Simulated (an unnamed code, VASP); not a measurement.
## TaC in VASP and in the unnamed code

```xyz
2
Lattice="0.0000 2.2077 2.2077 2.2077 0.0000 2.2077 2.2077 2.2077 0.0000" Properties=species:S:1:pos:R:3 pbc="T T T"
Ta    0.0000    0.0000    0.0000
C     2.2077    2.2077    2.2077
```

Alike in both runs: functional LDA; k mesh 8 × 8 × 8; occupations gaussian, width 0.1 eV; no spin polarisation.

The unnamed code relaxed the structure, and its values are those at the end. VASP's run is a single point on that final structure, the one shown.

|  | VASP | unnamed code |
| --- | --- | --- |
| version | VASP 6.6.1 | unnamed code |
| potentials or method | VASP PAW LDA potentials, release 64 (Ta_pv, C) | scalar-relativistic, plane waves, PAW |
| plane-wave cutoff (eV) | 600 | 420 |
| valence electrons in the cell | 15 | 17 |

```tsv
	VASP	unnamed code	unnamed code less VASP
gap on the k mesh at the Fermi level (eV)	none	none	-
pressure (GPa)	1.4	-0.3	-1.74
```

LDA's correlation is that of Perdew and Zunger in VASP and of Perdew and Wang (1992) in the unnamed code. A gap of «none» marks a metal or a gap that the smearing closes. VASP's potentials hold 15 valence electrons a cell and the unnamed code's 17, so a difference there can come from the potentials and not from the codes.

Neither program's run includes spin-orbit coupling.

How long it took:

|  | VASP | unnamed code |
| --- | --- | --- |
| wall time | not given | 2.2 s |
| run on | 1 core | 1 thread |
| processor | Intel Xeon 8259CL | Intel Xeon Platinum 8488C (Sapphire Rapids) |
| launch command | `mpirun -np 1 vasp_std > vasp.out` | `dft run input.yaml --threads 1 --pin off --max-ram 3072MiB --backend cpu --events-out ev --progress --plain --runs-dir out` |

Each time is that of a single run on a host shared with other jobs, which can slow it. The unnamed code's time covers its whole relaxation, of 4 steps. The unnamed code was a development build. These times show the scale of the cost.
